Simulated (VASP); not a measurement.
# Si16N (a cell with a defect) in VASP: single point with PBE

Aim: the single point of Si16N (a cell with a defect) with PBE.

Program: VASP 6.6.1. These are calculated values, not measurements. Logs are shortened: lines on timing, memory, paths and dates and some standing lists are left out, and cuts for length are marked.

**1. The cell of the first run**

The cell holds a defect, 17 atoms: a = 7.679 Å, b = 7.679 Å, c = 7.679 Å, α = 60.00°, β = 60.00°, γ = 60.00°.

**2. Single point, PBE, collinear spin, ferromagnetic start**

File INCAR:

```
PREC = Accurate
ENCUT = 520
EDIFF = 1E-6
ISMEAR = 0
SIGMA = 0.05
LREAL = Auto
LASPH = T
NELM = 150
ALGO = Normal
ISIF = 2
LWAVE = F
LCHARG = F
ISPIN = 2
MAGMOM = 0 0 0 0 0 0 0 0 0 0 0 0 0 0 0 0 1
LORBIT = 11
GGA = PE
NBANDS = 52
```

File KPOINTS:

```
Automatic mesh
0
Gamma
  2 2 2
```

File POSCAR:

```
Si16N
1.0
    0.0000000000      5.4300000000      5.4300000000
    5.4300000000      0.0000000000      5.4300000000
    5.4300000000      5.4300000000      0.0000000000
Si N
16 1
Direct
   -0.0192629199      0.0304522288      0.0195079665
    0.1283752640      0.1027256019      0.1670261358
   -0.0068358045     -0.0215054016      0.5404189441
    0.1155137065      0.1249912542      0.6454492339
   -0.0030136586      0.4426679111     -0.0379574591
    0.0762611129      0.6613913343      0.1372787284
   -0.0167223092      0.4990465387      0.5018473242
    0.1416043479      0.6073448762      0.6018672492
    0.4929892370      0.0249985479      0.0135177829
    0.6061165014      0.1614476500      0.1391633533
    0.4894653841      0.0102952303      0.5130584448
    0.6200731768      0.1258736725      0.6410636687
    0.4690638784      0.5373482841      0.0199248624
    0.6358106182      0.6543495667      0.1363918981
    0.5108823282      0.4996359628      0.5072590772
    0.6105156315      0.6347780299      0.6464374457
    0.9088145055      0.6497481122      0.0504283439
```

Potentials or basis: VASP PAW PBE potentials, release 64 (Si, N).

Run with:

```sh
$ cat potpaw_PBE.64/Si/POTCAR potpaw_PBE.64/N/POTCAR > POTCAR
$ mpirun -np 1 vasp_std > vasp.out
```

OUTCAR:

```text
PREC = Accurate
   ENCUT = 520
   EDIFF = 1E-6
   ISMEAR = 0
   LREAL = Auto
   LASPH = T
   NELM = 150
   ISIF = 2
   ISPIN = 2
   LORBIT = 11
   GGA = PE

 ion  position               nearest neighbor table
   1  0.981  0.030  0.020-   6 2.33   2 2.33  10 2.35   4 2.35   5 3.03
   2  0.128  0.103  0.167-   5 2.27   9 2.31   1 2.33   3 2.34
   3  0.993  0.978  0.540-   2 2.34  12 2.35   4 2.35   8 2.36
   4  0.116  0.125  0.645-  11 2.35   3 2.35   7 2.35   1 2.35
   5  0.997  0.443  0.962-  17 1.73   2 2.27   8 2.31  14 2.47   6 3.02   1 3.03
   6  0.076  0.661  0.137-  17 1.77   7 2.30   1 2.33  13 2.47   5 3.02
   7  0.983  0.499  0.502-   6 2.30   8 2.31  16 2.35   4 2.35
   8  0.142  0.607  0.602-   5 2.31   7 2.31  15 2.33   3 2.36
   9  0.493  0.025  0.014-   2 2.31  14 2.33  12 2.34  10 2.35
  10  0.606  0.161  0.139-   1 2.35  11 2.35   9 2.35  13 2.36
  11  0.489  0.010  0.513-   4 2.35  12 2.35  10 2.35  16 2.36
  12  0.620  0.126  0.641-   9 2.34  15 2.35   3 2.35  11 2.35
  13  0.469  0.537  0.020-  16 2.35  10 2.36   6 2.47  14 2.52
  14  0.636  0.654  0.136-  17 1.84   9 2.33  15 2.34   5 2.47  13 2.52
  15  0.511  0.500  0.507-   8 2.33  14 2.34  12 2.35  16 2.35
  16  0.611  0.635  0.646-   7 2.35  13 2.35  15 2.35  11 2.36
  17  0.909  0.650  0.050-   5 1.73   6 1.77  14 1.84

  LATTYP: Found a face centered cubic cell.
 ALAT       =    10.8600000000

  Lattice vectors:

 A1 = (   0.0000000000,   5.4300000000,   5.4300000000)
 A2 = (   5.4300000000,   0.0000000000,   5.4300000000)
 A3 = (   5.4300000000,   5.4300000000,   0.0000000000)

Analysis of symmetry for initial positions (statically):
=====================================================================
 Subroutine PRICEL returns:
 Original cell was already a primitive cell.

 Routine SETGRP: Setting up the symmetry group for a
 face centered cubic supercell.

 Subroutine GETGRP returns: Found  1 space group operations
 (whereof  1 operations were pure point group operations)
 out of a pool of 48 trial point group operations.

The static configuration has the point symmetry C_1 .

Analysis of symmetry for dynamics (positions and initial velocities):
=====================================================================
 Subroutine PRICEL returns:
 Original cell was already a primitive cell.

 Routine SETGRP: Setting up the symmetry group for a
 face centered cubic supercell.

 Subroutine GETGRP returns: Found  1 space group operations
 (whereof  1 operations were pure point group operations)
 out of a pool of 48 trial point group operations.

The dynamic configuration has the point symmetry C_1 .

Analysis of structural, dynamic, and magnetic symmetry:
=====================================================================
 Subroutine PRICEL returns:
 Original cell was already a primitive cell.

 Routine SETGRP: Setting up the symmetry group for a
 face centered cubic supercell.

 Subroutine GETGRP returns: Found  1 space group operations
 (whereof  1 operations were pure point group operations)
 out of a pool of 48 trial point group operations.

The overall configuration has the point symmetry C_1 .

 Subroutine INISYM returns: Found  1 space group operations
 (whereof  1 operations are pure point group operations),
 and found     1 'primitive' translations

----------------------------------------------------------------------------------------

                                     Primitive cell

  volume of cell :     320.2060

  direct lattice vectors                    reciprocal lattice vectors
     0.000000000  5.430000000  5.430000000    -0.092081031  0.092081031  0.092081031
     5.430000000  0.000000000  5.430000000     0.092081031 -0.092081031  0.092081031
     5.430000000  5.430000000  0.000000000     0.092081031  0.092081031 -0.092081031

  length of vectors
     7.679179644  7.679179644  7.679179644     0.159489025  0.159489025  0.159489025

  position of ions in fractional coordinates (direct lattice)
     0.980737080  0.030452229  0.019507967
     0.128375264  0.102725602  0.167026136
     0.993164196  0.978494598  0.540418944
     0.115513707  0.124991254  0.645449234
     0.996986341  0.442667911  0.962042541
     0.076261113  0.661391334  0.137278728
[... 9 lines left out ...]
     0.610515632  0.634778030  0.646437446
     0.908814505  0.649748112  0.050428344

  ion indices of the primitive-cell ions
   primitive index   ion index
                 1           1
                 2           2
                 3           3
                 4           4
                 5           5
                 6           6
[... 9 lines left out ...]
                16          16
                17          17

----------------------------------------------------------------------------------------

 KPOINTS: Automatic mesh

Automatic generation of k-mesh.
 Grid dimensions read from file:
 generate k-points for:    2    2    2

 Generating k-lattice:

  Cartesian coordinates                     Fractional coordinates (reciprocal lattice)
    -0.046040516  0.046040516  0.046040516     0.500000000  0.000000000  0.000000000
     0.046040516 -0.046040516  0.046040516     0.000000000  0.500000000  0.000000000
     0.046040516  0.046040516 -0.046040516     0.000000000  0.000000000  0.500000000

  Length of vectors
     0.079744512  0.079744512  0.079744512

  Shift w.r.t. Gamma in fractional coordinates (k-lattice)
     0.000000000  0.000000000  0.000000000

 Subroutine IBZKPT returns following result:
 ===========================================

 Found      8 irreducible k-points:

 Following reciprocal coordinates:
            Coordinates               Weight
  0.000000  0.000000  0.000000      1.000000
  0.500000  0.000000  0.000000      1.000000
  0.000000  0.500000  0.000000      1.000000
  0.000000  0.000000  0.500000      1.000000
  0.500000  0.500000  0.500000      1.000000
  0.500000  0.500000  0.000000      1.000000
  0.000000  0.500000  0.500000      1.000000
  0.500000  0.000000  0.500000      1.000000
   k-points           NKPTS =      8   k-points in BZ     NKDIM =      8   number of bands    NBANDS=     52
   number of dos      NEDOS =    301   number of ions     NIONS =     17
   total plane-waves  NPLWV = 216000
   dimension x,y,z NGX =    60 NGY =   60 NGZ =   60
   dimension x,y,z NGXF=   120 NGYF=  120 NGZF=  120
   ions per type =              16   1
   NGX,Y,Z   is equivalent  to a cutoff of  12.99, 12.99, 12.99 a.u.
   NGXF,Y,Z  is equivalent  to a cutoff of  25.98, 25.98, 25.98 a.u.
 SYSTEM =  unknown system
   PREC   = accura    normal or accurate (medium, high low for compatibility)
   ISTART =      0    job   : 0-new  1-cont  2-samecut
   ICHARG =      2    charge: 1-file 2-atom 10-const
   ISPIN  =      2    spin polarized calculation?
   LNONCOLLINEAR =      F non collinear calculations
   LSORBIT =      F    spin-orbit coupling
   LASPH  =      T    aspherical Exc in radial PAW
   ENCUT  =  520.0 eV  38.22 Ry    6.18 a.u.  14.28 14.28 14.28*2*pi/ulx,y,z
   NELM   =    150;   NELMIN=  2; NELMDL= -5     # of ELM steps
   EDIFF  = 0.1E-05   stopping-criterion for ELM
   LREAL  =      T    real-space projection
   EDIFFG = 0.1E-04   stopping-criterion for IOM
   NSW    =      0    number of steps for IOM
   IBRION =     -1    ionic relax: 0-MD 1-quasi-New 2-CG
   NFREE  =      0    steps in history (QN), initial steepest desc. (CG)
   ISIF   =      2    stress and relaxation
   ISYM   =      2    0-nonsym 1-usesym 2-fastsym
   POTIM  = 0.5000    time-step for ionic-motion
   TEBEG  =    0.0;   TEEND  =   0.0 temperature during run
   PSTRESS=    0.0 pullay stress
   NELECT =      69.0000    total number of electrons
   NUPDOWN=      -1.0000    fix difference up-down
   EMIN   =  10.00;   EMAX   =-10.00  energy-range for DOS
   EFERMI =   0.00;   METHOD = LEGACY
   ISMEAR =     0;   SIGMA  =   0.05  broadening in eV -4-tet -1-fermi 0-gaus
   EFERMI_NEDOS =   21; number of points for ismear=-14 and -15
   IALGO  =     38    algorithm
   IMIX   =      4    mixing-type and parameters
     AMIX     =   0.40;   BMIX     =  1.00
     AMIX_MAG =   1.60;   BMIX_MAG =  1.00
  volume/ion in A,a.u.               =      18.84       127.11
  Fermi-wavevector in a.u.,A,eV,Ry     =   0.981480  1.854728 13.106528  0.963303
  Thomas-Fermi vector in A             =   2.112490
   LORBIT       =     11    0 simple, 1 ext, 2 COOP (PROOUT), +10 PAW based schemes
   GGA     = PE    functional components
   LHFCALC =     F    Hartree Fock is set to
   AEXX    =    0.0000 exact exchange contribution
   IVDW    =     0    specifies the selected vdW correction
   LEPSILON=     F    determine dielectric tensor
   LRPA    =     F    only Hartree local field effects (RPA)
 spin polarized calculation
 Gauss-broadening in eV      SIGMA  =   0.05
  energy-cutoff  :      520.00
  volume of cell :      320.21
 maximum number of plane-waves:      8646
 NGX is ok and might be reduce to    60

 number of electron      68.9999999 magnetization       0.0081748

 Free energy of the ion-electron system (eV)
  ---------------------------------------------------
  ext. energy  EPLUGINS =         0.00000000
  ---------------------------------------------------
  free energy    TOTEN  =       -92.34497509 eV

  energy without entropy =      -92.33971844  energy(sigma->0) =      -92.34234676

 E-fermi :   6.1874     XC(G=0):  -9.5487

 val. band max:        6.1620803510   @ k =   0.0000   0.5000   0.0000
 cond. band min:       6.2125129982   @ k =   0.5000   0.5000   0.5000
 fundamental gap:      0.0504326472
 Fermi energy:         6.1873757327

 spin component 1

 k-point     1 :       0.0000    0.0000    0.0000
  band No.  band energies     occupation
      1     -10.3890      1.00000
      2      -5.7041      1.00000
      3      -4.0698      1.00000
      4      -3.7546      1.00000
      5      -3.7183      1.00000
      6      -3.1263      1.00000
[... 38 lines left out ...]
     45       8.3584      0.00000
     46       8.5326      0.00000
[... 301 lines left out ...]
      5      -4.1340      1.00000
      6      -3.9310      1.00000
[... 38 lines left out ...]
     45      10.0373      0.00000
     46      10.2410      0.00000
 Fermi energy:         6.1873757327

 spin component 2

 k-point     1 :       0.0000    0.0000    0.0000
  band No.  band energies     occupation
      1     -10.3879      1.00000
      2      -5.7038      1.00000
      3      -4.0690      1.00000
      4      -3.7542      1.00000
      5      -3.7180      1.00000
      6      -3.1256      1.00000
[... 38 lines left out ...]
     45       8.3589      0.00000
     46       8.5331      0.00000
[... 301 lines left out ...]
      5      -4.1336      1.00000
      6      -3.9306      1.00000
[... 38 lines left out ...]
     45      10.0378      0.00000
     46      10.2414      0.00000
 [bands above 46 left out]

------------------------ aborting loop because EDIFF is reached ----------------------------------------

  FORCE on cell =-STRESS in cart. coord.  units (eV):
  Direction    XX          YY          ZZ          XY          YZ          ZX
  --------------------------------------------------------------------------------------
  -------------------------------------------------------------------------------------
  Total       11.1417397      6.2081411      4.0058335      1.2227289     -2.0184673     -0.0818262
  in kB       55.7486179     31.0629484     20.0435199      6.1180256    -10.0995685     -0.4094240
  external PRESSURE =      35.6183621 kB  Pullay stress =       0.0000000 kB

 VOLUME and BASIS-vectors are now :
 -----------------------------------------------------------------------------
  energy-cutoff  :      520.00
  volume of cell :      320.21
      direct lattice vectors                 reciprocal lattice vectors
     0.000000000  5.430000000  5.430000000    -0.092081031  0.092081031  0.092081031
     5.430000000  0.000000000  5.430000000     0.092081031 -0.092081031  0.092081031
     5.430000000  5.430000000  0.000000000     0.092081031  0.092081031 -0.092081031

 POSITION                                       TOTAL-FORCE (eV/Angst)
 -----------------------------------------------------------------------------------
      0.27128      5.43133      5.49076        -0.002196      0.003555     -0.004821
      1.46475      1.60403      1.25488        -0.002922     -0.003460     -0.002108
      8.24770      8.32736     10.70611         0.000420     -0.002454      0.002919
      4.18349      4.13203      1.30594         0.002102     -0.004961     -0.000809
      7.62758     10.63753      7.81732         0.006246     -0.008167      0.000721
      4.33678      1.15952      4.00545         0.004053     -0.017399     -0.004516
[... 9 lines left out ...]
      6.95700      6.82526      6.76194        -0.000462     -0.004006     -0.002259
      3.80196      5.20869      8.46300        -0.007896      0.015041      0.016919
 -----------------------------------------------------------------------------------
    total drift:                                0.003158      0.001793      0.002049

  FREE ENERGIE OF THE ION-ELECTRON SYSTEM (eV)
  ---------------------------------------------------
  free  energy   TOTEN  =       -92.3449750855 eV

  energy  without entropy=      -92.3397184404  energy(sigma->0) =      -92.34234676

 total charge

# of ion       s       p       d       tot
------------------------------------------
    1        0.747   0.957   0.000   1.704
    2        0.752   0.984   0.000   1.737
    3        0.743   0.943   0.000   1.686
    4        0.741   0.948   0.000   1.689
    5        0.766   0.926   0.000   1.692
    6        0.750   0.911   0.000   1.662
[... 9 lines left out ...]
   16        0.741   0.954   0.000   1.695
   17        1.258   2.576   0.000   3.834
--------------------------------------------------
tot         13.205  17.687   0.000  30.892

 magnetization (x)

# of ion       s       p       d       tot
------------------------------------------
    1        0.000   0.000   0.000   0.000
    2        0.000   0.000   0.000   0.000
    3        0.000  -0.000   0.000  -0.000
    4       -0.000   0.000   0.000   0.000
    5        0.000   0.001   0.000   0.001
    6        0.000   0.000   0.000   0.000
[... 9 lines left out ...]
   16       -0.000  -0.000   0.000  -0.000
   17        0.000   0.000   0.000   0.000
--------------------------------------------------
tot          0.001   0.002   0.000   0.003
```

It took 37 min on 1 thread of AMD EPYC 7R43 (Zen 3), shared host; peak memory 0.68 GiB.

Results:

- Free energy: -92.3450 eV
- Pressure: 3.6 GPa
- Largest force: 0.024 eV/Å
- Net moment: 0.01 μB per cell
- Valence electrons inside the program's atomic spheres: Si 1.70, 1.74, 1.69, 1.66, 1.72, 1.71, 1.64, 1.63 (each value once); N 3.83

Forces in eV/Å, atoms in the order of the input:
```
Si  -0.002  0.004 -0.005
Si  -0.003 -0.003 -0.002
Si   0.000 -0.002  0.003
Si   0.002 -0.005 -0.001
Si   0.006 -0.008  0.001
Si   0.004 -0.017 -0.005
Si   0.007  0.011  0.001
Si  -0.001  0.004 -0.003
Si  -0.004  0.011 -0.008
Si  -0.003 -0.003  0.001
Si   0.001  0.001 -0.001
Si   0.002  0.001  0.003
Si  -0.014  0.001 -0.001
Si   0.015  0.003  0.004
Si  -0.002 -0.006 -0.002
Si   0.000 -0.004 -0.002
N   -0.008  0.015  0.017
```

Levels at points of the mesh, in eV from the Fermi level:
Spin up:
```csv
k point,band 32,band 33,band 34,band 35,band 36,band 37
"(0.00, 0.00, 0.00)",-0.77,-0.44,-0.37,-0.28,0.15,0.55
"(0.50, 0.00, 0.00)",-1.14,-1.02,-0.68,0.35,1.00,1.22
"(0.00, 0.50, 0.00)",-1.13,-1.04,-0.83,-0.03,0.91,1.24
"(0.00, 0.00, 0.50)",-1.04,-0.98,-0.74,-0.24,1.03,1.09
"(0.50, 0.50, 0.50)",-1.12,-0.84,-0.55,0.03,0.91,1.18
"(0.50, 0.50, 0.00)",-1.52,-1.35,-1.07,0.19,1.11,1.43
"(0.00, 0.50, 0.50)",-1.57,-1.56,-0.37,-0.25,0.95,1.25
"(0.50, 0.00, 0.50)",-1.55,-1.52,-0.95,0.49,1.07,1.41
```
Spin down:
| k point | band 32 | band 33 | band 34 | band 35 | band 36 | band 37 |
| --- | --- | --- | --- | --- | --- | --- |
| (0.00, 0.00, 0.00) | -0.77 | -0.43 | -0.37 | -0.28 | 0.15 | 0.55 |
| (0.50, 0.00, 0.00) | -1.14 | -1.02 | -0.68 | 0.36 | 1.00 | 1.23 |
| (0.00, 0.50, 0.00) | -1.13 | -1.04 | -0.83 | -0.03 | 0.91 | 1.24 |
| (0.00, 0.00, 0.50) | -1.04 | -0.98 | -0.74 | -0.24 | 1.03 | 1.09 |
| (0.50, 0.50, 0.50) | -1.12 | -0.84 | -0.55 | 0.03 | 0.91 | 1.18 |
| (0.50, 0.50, 0.00) | -1.52 | -1.35 | -1.07 | 0.20 | 1.11 | 1.43 |
| (0.00, 0.50, 0.50) | -1.57 | -1.56 | -0.37 | -0.25 | 0.95 | 1.25 |
| (0.50, 0.00, 0.50) | -1.55 | -1.52 | -0.95 | 0.50 | 1.08 | 1.41 |

Caveat: the k points lie up to 0.50 Å⁻¹ apart.
